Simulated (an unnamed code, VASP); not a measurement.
**Two plane-wave programs on BN**

```
B N
1.0
     2.40888    0.00000    0.00000
    -1.20444    2.08615    0.00000
     0.00000    0.00000    6.59864
B N
2 2
Direct
  0.33333 0.66667 0.25000
  0.66667 0.33333 0.75000
  0.33333 0.66667 0.75000
  0.66667 0.33333 0.25000
```

Alike in both runs: task single point; functional LDA; k mesh 12 × 12 × 4; occupations gaussian, width 0.05 eV; no spin polarisation.

```csv
,VASP,unnamed code
version,VASP 6.6.1,unnamed code
potentials or method,"VASP PAW LDA potentials, release 64 (B, N), cutoff 520 eV","scalar-relativistic, plane waves, PAW"
valence electrons in the cell,16,16
```

The unnamed code gave:

```
gap on the k mesh at the Fermi level (eV) : 4.25
least direct gap on the mesh (eV)         : 4.78
```

Question: Estimate VASP's values.

Answer: gap on the k mesh at the Fermi level (eV): 4.23; least direct gap on the mesh (eV): 4.78.

LDA's correlation is that of Perdew and Zunger in VASP and of Perdew and Wang (1992) in the unnamed code.

Cost of the runs:

|  | VASP | unnamed code |
| --- | --- | --- |
| wall time | not given | 1.3 s |
| run on | 1 core | 1 thread |
| processor | AMD EPYC 7R13 | Intel Xeon 6975P-C (Granite Rapids) |
| launch command | `mpirun -np 1 vasp_std > vasp.out` | `dft run input.yaml --threads 1 --pin off --max-ram 2048MiB --backend cpu --events-out ev --progress --plain --runs-dir out` |

Each time is that of a single run on a shared host, so it is rough. A run may also have computed things that aren't shown. The unnamed code was a development build.
